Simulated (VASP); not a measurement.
# HoAlTe3 (P6/mmm) in VASP: a series of runs, part 2 of 2

VASP 6.6.1. The steps go on from the part before.

## 3. Single point, PBE

File INCAR:

```
PREC = Accurate
ENCUT = 500
EDIFF = 1E-6
ISMEAR = 0
SIGMA = 0.1
LREAL = False
LASPH = True
NELM = 200
ALGO = Normal
ISIF = 2
LWAVE = False
LCHARG = True
GGA = PE
LELF = True
LVHAR = True
NBANDS = 23
GGA_COMPAT = False
LMAXMIX = 6
```

File KPOINTS:

```
regular mesh
0
Gamma
  6 6 8
```

File POSCAR:

```
HoAlTe3
1.0
    6.3089213649      0.0000000000      0.0000000000
   -3.1544606825      5.4636861725      0.0000000000
    0.0000000000      0.0000000000      5.4739715004
Ho Al Te
1 1 3
Direct
    0.0000000000      0.0000000000      0.0000000000
    0.0000000000      0.0000000000      0.5000000000
    0.5000000000      0.0000000000      0.5000000000
    0.0000000000      0.5000000000      0.5000000000
    0.5000000000      0.5000000000      0.5000000000
```

Potentials or basis: VASP PAW PBE potentials, release 64 (Ho_3, Al, Te), 4f in core.

Run with:

```
> cat potpaw_PBE.64/Ho_3/POTCAR potpaw_PBE.64/Al/POTCAR potpaw_PBE.64/Te/POTCAR > POTCAR
> mpirun -np 1 vasp_std > vasp.out
```

OUTCAR:

```text
PREC = Accurate
   ENCUT = 500
   EDIFF = 1E-6
   ISMEAR = 0
   LREAL = False
   LASPH = True
   NELM = 200
   ISIF = 2
   GGA = PE

 ion  position               nearest neighbor table
   1  0.000  0.000  0.000-   2 2.74   2 2.74
   2  0.000  0.000  0.500-   1 2.74   1 2.74   5 3.15   5 3.15   3 3.15   3 3.15   4 3.15   4 3.15

   3  0.500  0.000  0.500-   4 3.15   4 3.15   2 3.15   2 3.15   5 3.15   5 3.15
   4  0.000  0.500  0.500-   3 3.15   3 3.15   5 3.15   5 3.15   2 3.15   2 3.15
   5  0.500  0.500  0.500-   2 3.15   2 3.15   4 3.15   4 3.15   3 3.15   3 3.15

  LATTYP: Found a hexagonal cell.
 ALAT       =     6.3089213649
 C/A-ratio  =     0.8676556869

  Lattice vectors:

 A1 = (   6.3089213649,   0.0000000000,   0.0000000000)
 A2 = (  -3.1544606825,   5.4636861725,   0.0000000000)
 A3 = (   0.0000000000,   0.0000000000,   5.4739715004)

Analysis of symmetry for initial positions (statically):
=====================================================================
 Subroutine PRICEL returns:
 Original cell was already a primitive cell.

 Routine SETGRP: Setting up the symmetry group for a
 hexagonal supercell.

 Subroutine GETGRP returns: Found 24 space group operations
 (whereof 24 operations were pure point group operations)
 out of a pool of 24 trial point group operations.

The static configuration has the point symmetry D_6h.

Analysis of symmetry for dynamics (positions and initial velocities):
=====================================================================
 Subroutine PRICEL returns:
 Original cell was already a primitive cell.

 Routine SETGRP: Setting up the symmetry group for a
 hexagonal supercell.

 Subroutine GETGRP returns: Found 24 space group operations
 (whereof 24 operations were pure point group operations)
 out of a pool of 24 trial point group operations.

The dynamic configuration has the point symmetry D_6h.

 Subroutine INISYM returns: Found 24 space group operations
 (whereof 24 operations are pure point group operations),
 and found     1 'primitive' translations

----------------------------------------------------------------------------------------

                                     Primitive cell

  volume of cell :     188.6876

  direct lattice vectors                    reciprocal lattice vectors
     6.308921365  0.000000000  0.000000000     0.158505700  0.091513309  0.000000000
    -3.154460682  5.463686173  0.000000000     0.000000000  0.183026618  0.000000000
     0.000000000  0.000000000  5.473971500     0.000000000  0.000000000  0.182682719

  length of vectors
     6.308921365  6.308921365  5.473971500     0.183026618  0.183026618  0.182682719

  position of ions in fractional coordinates (direct lattice)
     0.000000000  0.000000000  0.000000000
     0.000000000  0.000000000  0.500000000
     0.500000000  0.000000000  0.500000000
     0.000000000  0.500000000  0.500000000
     0.500000000  0.500000000  0.500000000

  ion indices of the primitive-cell ions
   primitive index   ion index
                 1           1
                 2           2
                 3           3
                 4           4
                 5           5

----------------------------------------------------------------------------------------
[... 28 lines left out ...]
  0.166667  0.000000  0.000000      6.000000
  0.333333  0.000000  0.000000      6.000000
  0.500000  0.000000  0.000000      3.000000
  0.166667  0.166667  0.000000      6.000000
  0.333333  0.166667  0.000000     12.000000
[... 16 lines left out ...]
  0.166667  0.000000  0.375000     12.000000
  0.333333  0.000000  0.375000     12.000000
 [... further k-points ...]
   k-points           NKPTS =     35   k-points in BZ     NKDIM =     35   number of bands    NBANDS=     23
   number of dos      NEDOS =    301   number of ions     NIONS =      5
   total plane-waves  NPLWV =  92160
   dimension x,y,z NGX =    48 NGY =   48 NGZ =   40
   dimension x,y,z NGXF=    96 NGYF=   96 NGZF=   80
   ions per type =               1   1   3
   NGX,Y,Z   is equivalent  to a cutoff of  12.65, 12.65, 12.15 a.u.
   NGXF,Y,Z  is equivalent  to a cutoff of  25.30, 25.30, 24.30 a.u.
 SYSTEM =  unknown system
   PREC   = accura    normal or accurate (medium, high low for compatibility)
   ISTART =      0    job   : 0-new  1-cont  2-samecut
   ICHARG =      2    charge: 1-file 2-atom 10-const
   ISPIN  =      1    spin polarized calculation?
   LNONCOLLINEAR =      F non collinear calculations
   LSORBIT =      F    spin-orbit coupling
   LASPH  =      T    aspherical Exc in radial PAW
   ENCUT  =  500.0 eV  36.75 Ry    6.06 a.u.  11.50 11.50  9.98*2*pi/ulx,y,z
   NELM   =    200;   NELMIN=  2; NELMDL= -5     # of ELM steps
   EDIFF  = 0.1E-05   stopping-criterion for ELM
   LREAL  =      F    real-space projection
   EDIFFG = 0.1E-04   stopping-criterion for IOM
   NSW    =      0    number of steps for IOM
   IBRION =     -1    ionic relax: 0-MD 1-quasi-New 2-CG
   NFREE  =      0    steps in history (QN), initial steepest desc. (CG)
   ISIF   =      2    stress and relaxation
   ISYM   =      2    0-nonsym 1-usesym 2-fastsym
   POTIM  = 0.5000    time-step for ionic-motion
   TEBEG  =    0.0;   TEEND  =   0.0 temperature during run
   PSTRESS=    0.0 pullay stress
   NELECT =      30.0000    total number of electrons
   NUPDOWN=      -1.0000    fix difference up-down
   EMIN   =  10.00;   EMAX   =-10.00  energy-range for DOS
   EFERMI =   0.00;   METHOD = LEGACY
   ISMEAR =     0;   SIGMA  =   0.10  broadening in eV -4-tet -1-fermi 0-gaus
   EFERMI_NEDOS =   21; number of points for ismear=-14 and -15
   IALGO  =     38    algorithm
   IMIX   =      4    mixing-type and parameters
     AMIX     =   0.40;   BMIX     =  1.00
     AMIX_MAG =   1.60;   BMIX_MAG =  1.00
  volume/ion in A,a.u.               =      37.74       254.67
  Fermi-wavevector in a.u.,A,eV,Ry     =   0.886885  1.675970 10.701874  0.786566
  Thomas-Fermi vector in A             =   2.008111
   LORBIT       =      0    0 simple, 1 ext, 2 COOP (PROOUT), +10 PAW based schemes
   GGA     = PE    functional components
   LHFCALC =     F    Hartree Fock is set to
   AEXX    =    0.0000 exact exchange contribution
   IVDW    =     0    specifies the selected vdW correction
   LEPSILON=     F    determine dielectric tensor
   LRPA    =     F    only Hartree local field effects (RPA)
 non-spin polarized calculation
 Gauss-broadening in eV      SIGMA  =   0.10
  energy-cutoff  :      500.00
  volume of cell :      188.69
 maximum number of plane-waves:      4856
 NGX is ok and might be reduce to    48

 number of electron      30.0000000 magnetization

 Free energy of the ion-electron system (eV)
  ---------------------------------------------------
  ext. energy  EPLUGINS =         0.00000000
  ---------------------------------------------------
  free energy    TOTEN  =       -15.94252128 eV

  energy without entropy =      -15.93023299  energy(sigma->0) =      -15.93637713

 E-fermi :   3.9528     XC(G=0):  -8.1829

 val. band max:        3.9280712204   @ k =   0.1667   0.1667   0.0000
 cond. band min:       3.9566473098   @ k =   0.0000   0.0000   0.2500
 fundamental gap:      0.0285760894
 Fermi energy:         3.9527973092

 k-point     1 :       0.0000    0.0000    0.0000
  band No.  band energies     occupation
      1     -22.0701      2.00000
      2     -22.0701      2.00000
      3     -21.6550      2.00000
      4      -8.9421      2.00000
      5      -6.0346      2.00000
      6      -6.0346      2.00000
[... 613 lines left out ...]
     22       6.6137      0.00000
     23       7.5420      0.00000

 [... further k-points ...]

------------------------ aborting loop because EDIFF is reached ----------------------------------------

  FORCE on cell =-STRESS in cart. coord.  units (eV):
  Direction    XX          YY          ZZ          XY          YZ          ZX
  --------------------------------------------------------------------------------------
  -------------------------------------------------------------------------------------
  Total       -0.0624838     -0.0624838      0.1042896      0.0000000     -0.0000000      0.0000000
  in kB       -0.5305600     -0.5305600      0.8855401      0.0000000     -0.0000000      0.0000000
  external PRESSURE =      -0.0585266 kB  Pullay stress =       0.0000000 kB

 VOLUME and BASIS-vectors are now :
 -----------------------------------------------------------------------------
  energy-cutoff  :      500.00
  volume of cell :      188.69
      direct lattice vectors                 reciprocal lattice vectors
     6.308921365  0.000000000  0.000000000     0.158505700  0.091513309  0.000000000
    -3.154460682  5.463686173  0.000000000     0.000000000  0.183026618  0.000000000
     0.000000000  0.000000000  5.473971500     0.000000000  0.000000000  0.182682719

 POSITION                                       TOTAL-FORCE (eV/Angst)
 -----------------------------------------------------------------------------------
      0.00000      0.00000      0.00000        -0.000000      0.000000      0.000000
      0.00000      0.00000      2.73699        -0.000000      0.000000      0.000000
      3.15446      0.00000      2.73699        -0.000000      0.000000      0.000000
     -1.57723      2.73184      2.73699         0.000000      0.000000      0.000000
      1.57723      2.73184      2.73699        -0.000000      0.000000      0.000000
 -----------------------------------------------------------------------------------
    total drift:                               -0.000000      0.000000     -0.000000

  FREE ENERGIE OF THE ION-ELECTRON SYSTEM (eV)
  ---------------------------------------------------
  free  energy   TOTEN  =       -15.9425212812 eV

  energy  without entropy=      -15.9302329874  energy(sigma->0) =      -15.93637713
```

OSZICAR:

```text
N       E                     dE             d eps       ncg     rms          rms(c)
DAV:   1     0.161650053359E+03    0.16165E+03   -0.10698E+04  1650   0.102E+03
DAV:   2     0.780041633179E+00   -0.16087E+03   -0.15134E+03  2548   0.299E+02
DAV:   3    -0.159859746182E+02   -0.16766E+02   -0.15760E+02  2595   0.659E+01
DAV:   4    -0.166729385644E+02   -0.68696E+00   -0.67141E+00  2202   0.121E+01
DAV:   5    -0.167227433598E+02   -0.49805E-01   -0.49743E-01  2608   0.477E+00    0.175E+01
DAV:   6    -0.160883333094E+02    0.63441E+00   -0.65185E-01  2720   0.469E+00    0.107E+01
DAV:   7    -0.159584688984E+02    0.12986E+00   -0.65083E-01  2703   0.433E+00    0.119E+00
DAV:   8    -0.159413227669E+02    0.17146E-01   -0.10791E-01  2419   0.174E+00    0.108E+00
DAV:   9    -0.159429646908E+02   -0.16419E-02   -0.92478E-03  2665   0.682E-01    0.483E-01
DAV:  10    -0.159429606110E+02    0.40798E-05   -0.72412E-03  2693   0.540E-01    0.210E-01
DAV:  11    -0.159424420593E+02    0.51855E-03   -0.13175E-03  2727   0.221E-01    0.714E-02
DAV:  12    -0.159425115221E+02   -0.69463E-04   -0.18340E-04  2319   0.644E-02    0.288E-02
DAV:  13    -0.159425189297E+02   -0.74076E-05   -0.97904E-06  2473   0.174E-02    0.172E-02
DAV:  14    -0.159425209086E+02   -0.19789E-05   -0.14839E-05  2311   0.190E-02    0.542E-03
DAV:  15    -0.159425212812E+02   -0.37261E-06   -0.54550E-07  1624   0.379E-03
   1 F= -.15942521E+02 E0= -.15936377E+02  d E =-.122883E-01
```

Run time: 87 s. Hardware: 1 thread of Intel Xeon 6975P-C (Granite Rapids), shared host; peak memory 0.38 GiB.

Results:

```
Free energy            : -15.9425 eV
Pressure               : 0.0 GPa
Band gap on the k mesh : zero (bands 15 and 16 overlap by 1.68 eV)
```

Levels at points of the mesh, in eV from the Fermi level:
| k point | band 11 | band 12 | band 13 | band 14 | band 15 | band 16 | band 17 | band 18 | band 19 | band 20 |
| --- | --- | --- | --- | --- | --- | --- | --- | --- | --- | --- |
| (0.00, 0.00, 0.00) | -3.45 | -0.74 | -0.74 | -0.39 | 0.39 | 0.39 | 1.08 | 1.08 | 1.52 | 1.86 |
| (0.50, 0.00, 0.00) | -2.10 | -2.07 | -1.62 | -1.21 | -0.81 | 0.32 | 1.11 | 1.13 | 1.24 | 1.32 |
| (0.00, 0.00, 0.50) | -3.69 | -1.43 | -1.43 | -1.24 | 1.25 | 1.25 | 1.41 | 1.55 | 1.89 | 1.89 |
| (0.50, 0.00, 0.50) | -3.05 | -1.93 | -1.62 | -1.45 | -1.42 | -0.13 | 0.18 | 0.76 | 1.16 | 1.63 |

Caveat: spin-orbit coupling is left out, which moves the levels of the heavy elements; the 4f electrons are frozen in the core, so they carry no moment and show no levels. Spin polarisation is off, so any magnetic state and its effect on volume and gap are missing.

The gap in the log of VASP goes by the Fermi energy; the results here count the filled bands.